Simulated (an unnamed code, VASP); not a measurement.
**AlGa3As4 in VASP and in the unnamed code**

```
Al Ga As
1.0
     5.61003    0.00000    0.00000
     0.00000    5.61003    0.00000
     0.00000    0.00000    5.61003
Al Ga As
1 3 4
Direct
  0.00000 0.00000 0.00000
  0.50000 0.50000 0.00000
  0.50000 0.00000 0.50000
  0.00000 0.50000 0.50000
  0.74980 0.74980 0.25020
  0.74980 0.25020 0.74980
  0.25020 0.74980 0.74980
  0.25020 0.25020 0.25020
```

Alike in both runs: functional LDA; k mesh 6 × 6 × 6; occupations gaussian, width 0.02 eV; no spin polarisation.

The unnamed code relaxed the structure, and its values are those at the end. VASP's run is a single point on that final structure, the one shown.

|  | VASP | unnamed code |
| --- | --- | --- |
| version | VASP 6.6.1 | unnamed code |
| potentials or method | VASP PAW LDA potentials, release 64 (Al, Ga_d, As) | scalar-relativistic, plane waves, PAW |
| plane-wave cutoff (eV) | 520 | 420 |
| valence electrons in the cell | 62 | 102 |

```tsv
	VASP	unnamed code	unnamed code less VASP
gap on the k mesh at the Fermi level (eV)	0.85	0.81	-0.042
least direct gap on the mesh (eV)	0.85	0.81	-0.042
pressure (GPa)	0.3	0.0	-0.32
```

LDA's correlation is that of Perdew and Zunger in VASP and of Perdew and Wang (1992) in the unnamed code. VASP's potentials hold 62 valence electrons a cell and the unnamed code's 102, so a difference there can come from the potentials and not from the codes.

How long it took:

- unnamed code: 19 s of wall time on 4 threads of an Arm Neoverse V1, started by `dft run input.yaml --threads 4 --pin off --max-ram 12288MiB --backend cpu --events-out ev --progress --plain --runs-dir out`.

Each run was timed once on a shared host, so it is rough. The unnamed code's time covers its whole relaxation, of 3 steps. The unnamed code was a development build.
